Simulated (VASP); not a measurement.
W, 1 atom in the cell. The structure is cubic, space group Im-3m (No. 229). Conventional cell: a = 3.170 Å, b = 3.170 Å, c = 3.170 Å, α = 90.00°, β = 90.00°, γ = 90.00°. Within 3.6 Å of W (site symmetry m-3m) lie 14 W at 2.75 to 3.17 Å. 

```yaml
Program: VASP 6.6.1
Task: relaxation of cell and atoms
Functional: PBEsol
Potentials_or_basis: VASP PAW PBE potentials, release 64 (W_sv)
Cutoff: 600 eV
k_mesh: 24 × 24 × 24
Occupations: gaussian, width 0.1 eV
Spin: no spin polarisation
Dipole_correction: no
Further_INCAR_settings: ALGO = Fast; EDIFF = 1e-06; IBRION = 2; EDIFFG = -0.003; NSW = 80; ISIF = 3
```

Potentials or basis: VASP PAW PBE potentials, release 64 (W_sv).

Run with:

```bash
$ cat potpaw_PBE.64/W_sv/POTCAR > POTCAR
$ mpirun -np 1 vasp_std > vasp.out
```

Hardware: 1 thread of Intel(R) Xeon(R) 6975P-C (Granite Rapids), on a shared host.

Task: How long does it take, and how much memory?

Result: Run time: 70 s on 1 thread of Intel(R) Xeon(R) 6975P-C (Granite Rapids), with other jobs on the host, peak memory 0.22 GiB. Counts: scf iterations 36, k points 413, ion steps 4.
